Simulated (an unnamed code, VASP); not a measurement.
**Two plane-wave programs on AgBr**

INCAR

```
SYSTEM = AgBr
ALGO = Normal ; EDIFF = 1E-8
ENCUT = 400 ; GGA = PE
GGA_COMPAT = .FALSE. ; ISIF = 2
ISMEAR = -1 ; LASPH = .TRUE.
LCHARG = .FALSE. ; LEFG = .TRUE.
LREAL = .FALSE. ; LWAVE = .FALSE.
NBANDS = 16 ; NELM = 120
PREC = Accurate ; SIGMA = 0.02
```

Contents of KPOINTS:

```
k-points
0
G
  7 7 7
  0 0 0
```

The input POSCAR:

```
AgBr
1.0
    0.0000000000      2.9333707056      2.9333707056
    2.9333707056      0.0000000000      2.9333707056
    2.9333707056      2.9333707056      0.0000000000
Ag Br
1 1
Direct
    0.5000000000      0.5000000000      0.5000000000
    0.0000000000      0.0000000000      0.0000000000
```

Input for the unnamed code:

```yaml
crystal:
  lattice:
    - [0.0, 2.9333707056, 2.9333707056]
    - [2.9333707056, 0.0, 2.9333707056]
    - [2.9333707056, 2.9333707056, 0.0]
  atoms:
    - { symbol: Ag, position: [0.5, 0.5, 0.5] }
    - { symbol: Br, position: [0.0, 0.0, 0.0] }
kpoints:
  mp_grid: { grid: [7, 7, 7] }
scf:
  occupations: { method: fermi_dirac, width: 0.02 }
hamiltonian:
  xc: pbe
  pseudopotentials: { kind: paw }
output:
  forces: true
  stress: true
  eigenvalues: true
  efg: { contact_densities: true }
```

Change from the starting cell: volume scaled by 1.05, PAW files.

Alike in both runs: task electric field gradients; functional PBE; k mesh 7 × 7 × 7; occupations fermi-dirac, width 0.02 eV; no spin polarisation.

|  | VASP | unnamed code |
| --- | --- | --- |
| version | VASP 6.6.1 | unnamed code |
| potentials or method | VASP PAW PBE potentials, release 64 (Ag, Br) | PAW with the unnamed code's default frozen-core files, scalar-relativistic |
| plane-wave cutoff (eV) | 400 | 420 |
| valence electrons in the cell | 18 | 26 |

|  | VASP | unnamed code | unnamed code less VASP |
| --- | --- | --- | --- |
| gap on the k mesh at the Fermi level (eV) | 0.76 | 0.76 | +0.002 |
| pressure (GPa) | -0.7 | -0.5 | +0.22 |

VASP's potentials hold 18 valence electrons a cell and the unnamed code's 26, so a difference there can come from the potentials and not from the codes.

Run times:

- unnamed code: 2.9 s of wall time on 1 thread of an Arm Neoverse V1, started by `dft run input.yaml --threads 1 --pin off --max-ram 2048MiB --backend cpu --events-out ev --progress --plain --runs-dir out`.

Each time is that of a single run on a host shared with other jobs, which can slow it. A time includes anything else that the run computed. The unnamed code was a development build. These times show the scale of the cost.
